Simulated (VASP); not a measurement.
## CO2: single point with PBE

CO2:

```
C O
1.0
     6.20537    0.00000    0.00000
     0.00000    6.20537    0.00000
     0.00000    0.00000    6.51192
C O
4 8
Direct
  0.00000 0.00000 0.00000
  0.50000 0.00000 0.50000
  0.50000 0.50000 0.00000
  0.00000 0.50000 0.50000
  0.11148 0.11148 0.11148
  0.38852 0.88852 0.61148
  0.61148 0.38852 0.88852
  0.88852 0.61148 0.38852
  0.88852 0.88852 0.88852
  0.61148 0.11148 0.38852
  0.38852 0.61148 0.11148
  0.11148 0.38852 0.61148
```

- Program: VASP 6.6.1
- Task: single point
- Functional: PBE
- Potentials or basis: VASP PAW PBE potentials, release 64 (C, O)
- Cutoff: 520 eV
- k mesh: 4 × 4 × 4
- Occupations: gaussian, width 0.05 eV
- Spin: no spin polarisation
- Dipole correction: no
- Further INCAR settings: ALGO = Normal; EDIFF = 1e-06; NBANDS = 44

```json
{
 "Pressure": "-8.0 GPa",
 "Largest force": "3.719 eV/Å",
 "Band gap on the k mesh": "6.21 eV"
}
```

Forces in eV/Å, atoms in the order of the input:
```
C    0.000  0.000  0.000
C    0.000  0.000  0.000
C    0.000  0.000  0.000
C    0.000  0.000  0.000
O   -2.111 -2.107 -2.221
O    2.111  2.107 -2.221
O   -2.111  2.107  2.221
O    2.111 -2.107  2.221
O    2.111  2.107  2.221
O   -2.111 -2.107  2.221
O    2.111 -2.107 -2.221
O   -2.111  2.107 -2.221
```

Stress tensor (GPa, compression positive):
```
-7.75  0.00  0.00
 0.00 -7.74  0.00
 0.00  0.00 -8.60
```

Levels at points of the mesh, in eV from the valence-band top:
```csv
k point,band 30,band 31,band 32,band 33,band 34,band 35
"(0.00, 0.00, 0.00)",-0.10,-0.05,0.00,6.21,7.40,7.44
"(0.50, 0.00, 0.00)",-0.15,-0.07,-0.07,7.41,7.41,7.42
"(0.00, 0.50, 0.00)",-0.15,-0.06,-0.06,7.39,7.39,7.42
"(0.50, 0.50, 0.00)",-0.15,-0.15,-0.15,7.39,7.39,7.39
"(0.00, 0.00, 0.50)",-0.16,-0.05,-0.05,7.31,7.31,7.40
"(0.50, 0.00, 0.50)",-0.14,-0.14,-0.14,7.40,7.40,7.40
"(0.00, 0.50, 0.50)",-0.15,-0.15,-0.15,7.40,7.40,7.40
"(0.50, 0.50, 0.50)",-0.15,-0.15,-0.15,7.40,7.40,7.40
```

Wall time 3.8 min on 1 thread of Oxide Virtual Turin-like Processor, on a shared host, peak memory 0.39 GiB.

Caveat: the cell stands under tension; this functional lacks dispersion, which holds the molecules together, so the pressure and a relaxed volume are unreliable; forces of over 1 eV/Å act on the atoms, so gaps and moduli don't describe the material at rest. A hybrid or GW would open this gap; PBE tends to underestimate it.
